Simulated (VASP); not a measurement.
# La (Fm-3m) in VASP: further runs

La is run at these levels: PBE, LDA; tasks: single point, relaxation of cell and atoms.

Everything below comes from runs of VASP 6.6.1. Logs are shortened: lines on timing, memory, paths and dates and some standing lists are left out, and cuts for length are marked.

### 1 The cell of the first run

The structure is cubic, space group Fm-3m (No. 225). The conventional cell has a = 5.282 Å, b = 5.282 Å, c = 5.282 Å, α = 90.00°, β = 90.00°, γ = 90.00°. La (site symmetry m-3m) has 12 La at 3.74 Å within 4.9 Å.

This isn't the form of La at room conditions, which is double hcp.

### 2 Single point, PBE

Contents of INCAR:

```
SYSTEM = La
ALGO = Normal
EDIFF = 1E-6
ENCUT = 520
GGA = PE
ISIF = 2
ISMEAR = -1
LASPH = .TRUE.
LCHARG = .FALSE.
LREAL = .FALSE.
LWAVE = .FALSE.
NBANDS = 12
NELM = 100
PREC = Accurate
SIGMA = 0.08
```

Contents of KPOINTS:

```
k-points
0
G
  13 13 13
  0 0 0
```

Contents of POSCAR:

```
La
1.0
    0.0000000000      2.6410547414      2.6410547414
    2.6410547414      0.0000000000      2.6410547414
    2.6410547414      2.6410547414      0.0000000000
La
1
Direct
    0.0000000000      0.0000000000      0.0000000000
```

Potentials or basis: VASP PAW PBE potentials, release 64 (La).

Command:

```sh
> cat potpaw_PBE.64/La/POTCAR > POTCAR
> mpirun -np 1 vasp_std > vasp.out
```

OUTCAR:

```text
SYSTEM = La
   EDIFF = 1E-6
   ENCUT = 520
   GGA = PE
   ISIF = 2
   ISMEAR = -1
   LASPH = .TRUE.
   LREAL = .FALSE.
   NELM = 100
   PREC = Accurate

 ion  position               nearest neighbor table
   1  0.000  0.000  0.000-

  LATTYP: Found a face centered cubic cell.
 ALAT       =     5.2821094828

  Lattice vectors:

 A1 = (   0.0000000000,   2.6410547414,   2.6410547414)
 A2 = (   2.6410547414,   0.0000000000,   2.6410547414)
 A3 = (   2.6410547414,   2.6410547414,   0.0000000000)

Analysis of symmetry for initial positions (statically):
=====================================================================
 Subroutine PRICEL returns:
 Original cell was already a primitive cell.

 Routine SETGRP: Setting up the symmetry group for a
 face centered cubic supercell.

 Subroutine GETGRP returns: Found 48 space group operations
 (whereof 48 operations were pure point group operations)
 out of a pool of 48 trial point group operations.

The static configuration has the point symmetry O_h .

Analysis of symmetry for dynamics (positions and initial velocities):
=====================================================================
 Subroutine PRICEL returns:
 Original cell was already a primitive cell.

 Routine SETGRP: Setting up the symmetry group for a
 face centered cubic supercell.

 Subroutine GETGRP returns: Found 48 space group operations
 (whereof 48 operations were pure point group operations)
 out of a pool of 48 trial point group operations.

The dynamic configuration has the point symmetry O_h .

 Subroutine INISYM returns: Found 48 space group operations
 (whereof 48 operations are pure point group operations),
 and found     1 'primitive' translations

----------------------------------------------------------------------------------------

                                     Primitive cell

  volume of cell :      36.8436

  direct lattice vectors                    reciprocal lattice vectors
     0.000000000  2.641054741  2.641054741    -0.189318302  0.189318302  0.189318302
     2.641054741  0.000000000  2.641054741     0.189318302 -0.189318302  0.189318302
     2.641054741  2.641054741  0.000000000     0.189318302  0.189318302 -0.189318302

  length of vectors
     3.735015434  3.735015434  3.735015434     0.327908918  0.327908918  0.327908918

  position of ions in fractional coordinates (direct lattice)
     0.000000000  0.000000000  0.000000000

  ion indices of the primitive-cell ions
   primitive index   ion index
                 1           1

----------------------------------------------------------------------------------------

 KPOINTS: k-points

Automatic generation of k-mesh.
 Grid dimensions read from file:
 generate k-points for:   13   13   13

 Generating k-lattice:

  Cartesian coordinates                     Fractional coordinates (reciprocal lattice)
    -0.014562946  0.014562946  0.014562946     0.076923077  0.000000000  0.000000000
     0.014562946 -0.014562946  0.014562946     0.000000000  0.076923077  0.000000000
     0.014562946  0.014562946 -0.014562946     0.000000000  0.000000000  0.076923077

  Length of vectors
     0.025223763  0.025223763  0.025223763

  Shift w.r.t. Gamma in fractional coordinates (k-lattice)
     0.000000000  0.000000000  0.000000000

 Subroutine IBZKPT returns following result:
 ===========================================

 Found     84 irreducible k-points:

 Following reciprocal coordinates:
            Coordinates               Weight
  0.000000  0.000000  0.000000      1.000000
  0.076923  0.000000  0.000000      8.000000
  0.153846  0.000000  0.000000      8.000000
  0.230769  0.000000  0.000000      8.000000
  0.307692  0.000000  0.000000      8.000000
  0.384615  0.000000  0.000000      8.000000
[... 16 lines left out ...]
  0.384615  0.153846  0.000000     24.000000
  0.461538  0.153846  0.000000     24.000000
 [... further k-points ...]
   k-points           NKPTS =     84   k-points in BZ     NKDIM =     84   number of bands    NBANDS=     12
   number of dos      NEDOS =    301   number of ions     NIONS =      1
   total plane-waves  NPLWV =  21952
   dimension x,y,z NGX =    28 NGY =   28 NGZ =   28
   dimension x,y,z NGXF=    56 NGYF=   56 NGZF=   56
   ions per type =               1
   NGX,Y,Z   is equivalent  to a cutoff of  12.46, 12.46, 12.46 a.u.
   NGXF,Y,Z  is equivalent  to a cutoff of  24.93, 24.93, 24.93 a.u.
 SYSTEM =  La
   PREC   = accura    normal or accurate (medium, high low for compatibility)
   ISTART =      0    job   : 0-new  1-cont  2-samecut
   ICHARG =      2    charge: 1-file 2-atom 10-const
   ISPIN  =      1    spin polarized calculation?
   LNONCOLLINEAR =      F non collinear calculations
   LSORBIT =      F    spin-orbit coupling
   LASPH  =      T    aspherical Exc in radial PAW
   ENCUT  =  520.0 eV  38.22 Ry    6.18 a.u.   6.94  6.94  6.94*2*pi/ulx,y,z
   NELM   =    100;   NELMIN=  2; NELMDL= -5     # of ELM steps
   EDIFF  = 0.1E-05   stopping-criterion for ELM
   LREAL  =      F    real-space projection
   EDIFFG = 0.1E-04   stopping-criterion for IOM
   NSW    =      0    number of steps for IOM
   IBRION =     -1    ionic relax: 0-MD 1-quasi-New 2-CG
   NFREE  =      0    steps in history (QN), initial steepest desc. (CG)
   ISIF   =      2    stress and relaxation
   ISYM   =      2    0-nonsym 1-usesym 2-fastsym
   POTIM  = 0.5000    time-step for ionic-motion
   TEBEG  =    0.0;   TEEND  =   0.0 temperature during run
   PSTRESS=    0.0 pullay stress
   NELECT =      11.0000    total number of electrons
   NUPDOWN=      -1.0000    fix difference up-down
   EMIN   =  10.00;   EMAX   =-10.00  energy-range for DOS
   EFERMI =   0.00;   METHOD = LEGACY
   ISMEAR =    -1;   SIGMA  =   0.08  broadening in eV -4-tet -1-fermi 0-gaus
   EFERMI_NEDOS =   21; number of points for ismear=-14 and -15
   IALGO  =     38    algorithm
   IMIX   =      4    mixing-type and parameters
     AMIX     =   0.40;   BMIX     =  1.00
     AMIX_MAG =   1.60;   BMIX_MAG =  1.00
  volume/ion in A,a.u.               =      36.84       248.63
  Fermi-wavevector in a.u.,A,eV,Ry     =   1.094170  2.067682 16.289018  1.197209
  Thomas-Fermi vector in A             =   2.230470
   LORBIT       =      0    0 simple, 1 ext, 2 COOP (PROOUT), +10 PAW based schemes
   GGA     = PE    functional components
   LHFCALC =     F    Hartree Fock is set to
   AEXX    =    0.0000 exact exchange contribution
   IVDW    =     0    specifies the selected vdW correction
   LEPSILON=     F    determine dielectric tensor
   LRPA    =     F    only Hartree local field effects (RPA)
 non-spin polarized calculation
  energy-cutoff  :      520.00
  volume of cell :       36.84
 maximum number of plane-waves:      1010
   NGX = 13   NGY = 13   NGZ = 13

 number of electron      10.9999999 magnetization

 Free energy of the ion-electron system (eV)
  ---------------------------------------------------
  ext. energy  EPLUGINS =         0.00000000
  ---------------------------------------------------
  free energy    TOTEN  =        -4.90082920 eV

  energy without entropy =       -4.86103041  energy(sigma->0) =       -4.88092980

 E-fermi :   7.9408     XC(G=0):  -9.5920

 val. band max:        7.9286129423   @ k =  -0.1538   0.2308   0.0769
 cond. band min:       7.9480692373   @ k =  -0.2308   0.3077   0.0769
 fundamental gap:      0.0194562950
 Fermi energy:         7.9407613367

 k-point     1 :       0.0000    0.0000    0.0000
  band No.  band energies     occupation
      1     -24.9041      2.00000
      2      -7.8843      2.00000
      3      -7.8843      2.00000
      4      -7.8843      2.00000
      5       4.7706      2.00000
      6       9.2625      0.00000
      7       9.4383      0.00000
      8       9.4383      0.00000
      9       9.4383      0.00000
     10       9.7693      0.00000
     11       9.7693      0.00000
     12       9.7693      0.00000

 k-point     2 :       0.0769    0.0000    0.0000
  band No.  band energies     occupation
      1     -24.8929      2.00000
      2      -7.9764      2.00000
      3      -7.8950      2.00000
      4      -7.8950      2.00000
      5       4.9496      2.00000
      6       8.9093      0.00001
      7       9.4604      0.00000
      8       9.4604      0.00000
      9       9.6748      0.00000
     10       9.7705      0.00000
     11       9.7705      0.00000
     12       9.8107      0.00000

 k-point     3 :       0.1538    0.0000    0.0000
  band No.  band energies     occupation
      1     -24.8616      2.00000
      2      -8.2229      2.00000
      3      -7.9244      2.00000
      4      -7.9244      2.00000
      5       5.4209      2.00000
      6       8.5394      0.00113
      7       9.4925      0.00000
      8       9.4925      0.00000
      9       9.6485      0.00000
     10       9.7748      0.00000
     11       9.7748      0.00000
     12      10.0520      0.00000
[... 286 lines left out ...]
 k-point    23 :       0.3846    0.1538    0.0000
  band No.  band energies     occupation
      1     -24.7290      2.00000
      2      -8.9502      2.00000
      3      -8.1640      2.00000
      4      -8.1321      2.00000
      5       6.7366      2.00000
      6       8.2002      0.07512
      7       8.6674      0.00023
      8       9.6284      0.00000
      9       9.8438      0.00000
     10       9.8734      0.00000
     11       9.9323      0.00000
     12      10.1871      0.00000

 k-point    24 :       0.4615    0.1538    0.0000
  band No.  band energies     occupation
      1     -24.6972      2.00000
      2      -9.1292      2.00000
      3      -8.2339      2.00000
      4      -8.1419      2.00000
      5       6.7481      2.00000
      6       8.2274      0.05405
      7       9.0666      0.00000
      8       9.5645      0.00000
      9       9.8403      0.00000
     10       9.8476      0.00000
     11       9.9713      0.00000
     12      10.2145      0.00000

 [... further k-points ...]

------------------------ aborting loop because EDIFF is reached ----------------------------------------

  FORCE on cell =-STRESS in cart. coord.  units (eV):
  Direction    XX          YY          ZZ          XY          YZ          ZX
  --------------------------------------------------------------------------------------
  -------------------------------------------------------------------------------------
  Total        0.0184954      0.0184954      0.0184954      0.0000000     -0.0000000     -0.0000000
  in kB        0.8042905      0.8042905      0.8042905      0.0000000     -0.0000000     -0.0000000
  external PRESSURE =       0.8042905 kB  Pullay stress =       0.0000000 kB

 VOLUME and BASIS-vectors are now :
 -----------------------------------------------------------------------------
  energy-cutoff  :      520.00
  volume of cell :       36.84
      direct lattice vectors                 reciprocal lattice vectors
     0.000000000  2.641054741  2.641054741    -0.189318302  0.189318302  0.189318302
     2.641054741  0.000000000  2.641054741     0.189318302 -0.189318302  0.189318302
     2.641054741  2.641054741  0.000000000     0.189318302  0.189318302 -0.189318302

 POSITION                                       TOTAL-FORCE (eV/Angst)
 -----------------------------------------------------------------------------------
      0.00000      0.00000      0.00000         0.000000      0.000000      0.000000
 -----------------------------------------------------------------------------------
    total drift:                                0.000000      0.000000      0.000000

  FREE ENERGIE OF THE ION-ELECTRON SYSTEM (eV)
  ---------------------------------------------------
  free  energy   TOTEN  =        -4.9008291996 eV

  energy  without entropy=       -4.8610304092  energy(sigma->0) =       -4.88092980
```

Run time: 51 s. Hardware: 1 thread of Intel Xeon Platinum 8124M at 3.00GHz (Skylake/Cascade Lake), shared host; peak memory 0.2 GiB.

Results:

- Free energy: -4.9008 eV
- Pressure: 0.1 GPa
- Band gap on the k mesh: zero (an odd number of electrons rules out a gap without spin polarisation)

Levels at points of the mesh, in eV from the Fermi level:
| k point | band 3 | band 4 | band 5 | band 6 | band 7 | band 8 |
| --- | --- | --- | --- | --- | --- | --- |
| (0.00, 0.00, 0.00) | -15.83 | -15.83 | -3.17 | 1.32 | 1.50 | 1.50 |

Caveat: spin-orbit coupling is left out, which moves the levels of the heavy elements.

### 3 Single point, LDA

Contents of INCAR:

```
SYSTEM = La
ALGO = Normal ; EDIFF = 1E-6
ENCUT = 520 ; GGA = CA
ISIF = 2 ; ISMEAR = -1
LASPH = .True. ; LCHARG = .False.
LREAL = .False. ; LWAVE = .False.
NBANDS = 12 ; NELM = 80
PREC = Accurate ; SIGMA = 0.08
```

Contents of KPOINTS:

```
k-points
0
Gamma
  13 13 13
  0 0 0
```

POSCAR is that of step 2.

Potentials or basis: VASP PAW LDA potentials, release 64 (La).

Command:

```sh
> cat potpaw_LDA.64/La/POTCAR > POTCAR
> mpirun -np 1 vasp_std > vasp.out
```

Wall time 26 s (1 thread of Intel Xeon Platinum 8124M at 3.00GHz (Skylake/Cascade Lake), shared host); peak memory 0.18 GiB.

The run converged. Its results:

```yaml
Free_energy: -5.5466 eV
Pressure: -3.5 GPa
Band_gap_on_the_k_mesh: zero (an odd number of electrons rules out a gap without spin polarisation)
```

Levels at points of the mesh, in eV from the Fermi level:
```
           k point  band 2  band 3  band 4  band 5  band 6  band 7  band 8  band 9
(0.00, 0.00, 0.00)  -15.70  -15.70  -15.70   -3.20    1.16    1.48    1.48    1.48
```

Caveat: the cell stands under tension; spin-orbit coupling is left out, which moves the levels of the heavy elements.

### 4 Relaxation of cell and atoms, PBE

This run uses another cell than the first one, of 28.61 Å³/atom.

Contents of INCAR:

```
SYSTEM = La
PREC = Accurate
ENCUT = 600
EDIFF = 1E-6
ISMEAR = -1
SIGMA = 0.08
LREAL = .False.
LASPH = .True.
NELM = 80
ALGO = Normal
ISIF = 3
LWAVE = .False.
LCHARG = .False.
GGA = PE
IBRION = 2
NSW = 100
EDIFFG = -0.005
```

Contents of KPOINTS:

```
Automatic mesh
0
Gamma
  13 13 13
  0 0 0
```

Contents of POSCAR:

```
La
1.0
    0.0000000000      2.4275564634      2.4275564634
    2.4275564634      0.0000000000      2.4275564634
    2.4275564634      2.4275564634      0.0000000000
La
1
Direct
    0.0000000000      0.0000000000      0.0000000000
```

Potentials or basis: VASP PAW PBE potentials, release 64 (La).

Command:

```sh
> cat potpaw_PBE.64/La/POTCAR > POTCAR
> mpirun -np 1 vasp_std > vasp.out
```

Run time: 85 s. Hardware: 1 thread of Intel Xeon Platinum 8124M at 3.00GHz (Skylake/Cascade Lake), shared host; peak memory 0.2 GiB.

The run converged. Its results:

```yaml
Free_energy: -4.9004 eV
Relaxed_volume: 36.95 Å³/atom
Relaxed_cell: a = 3.738 Å, b = 3.738 Å, c = 3.738 Å, α = 60.00°, β = 60.00°, γ = 60.00°
Space_group_after_relaxing_to_0.1_Å: Fm-3m (No. 225)
Energy_gained_by_relaxing: 196.9 meV/atom
Ionic_steps: 4
Pressure_after_relaxing: 0.0 GPa
Band_gap_on_the_k_mesh: zero (an odd number of electrons rules out a gap without spin polarisation)
```

The path:
```csv
step,energy change (eV),largest force (eV/Å),pressure (GPa),volume (Å³)
1,0.0000,0.0000,9.16,28.61
2,-0.1947,0.0000,0.68,35.94
3,-0.1968,0.0000,-0.14,37.16
4,-0.1969,0.0000,0.02,36.95
```

Final structure:
```
CELL_PARAMETERS angstrom
0.00000 2.64349 2.64349
2.64349 0.00000 2.64349
2.64349 2.64349 0.00000
ATOMIC_POSITIONS crystal
La 0.00000 0.00000 0.00000
```

Levels at points of the mesh, in eV from the Fermi level:
```tsv
k point	band 3	band 4	band 5	band 6	band 7	band 8
(0.00, 0.00, 0.00)	-15.83	-15.83	-3.17	1.32	1.50	1.50
```

Caveat: the volume moved by over 15 % at a fixed basis, so the end points are rough; spin-orbit coupling is left out, which moves the levels of the heavy elements.

### 5 Overview

```csv
task,level,potentials or basis,cell,cutoff (eV),gap on the mesh (eV),pressure (GPa)
single point,PBE,"VASP PAW PBE potentials, release 64 (La)","a = 3.735 Å, angles 60.0°, 1 atom",520,none,0.1
single point,LDA,"VASP PAW LDA potentials, release 64 (La)","a = 3.735 Å, angles 60.0°, 1 atom",520,none,-3.5
relaxation of cell and atoms,PBE,"VASP PAW PBE potentials, release 64 (La)","relaxed from a = 3.433 Å, angles 60.0°, 1 atom",600,none,0.0
```

Alike in all rows: no spin polarisation; k mesh 13 × 13 × 13; smearing fermi-dirac 0.08 eV.

Caveats: spin-orbit coupling is left out, which moves the levels of the heavy elements; the cell stands under tension (at least some runs); the volume moved by over 15 % at a fixed basis, so the end points are rough (at least some runs).

Absolute energies hang on the potentials; compare differences alone.

The gap in the log of VASP goes by the Fermi energy; the results here count the filled bands.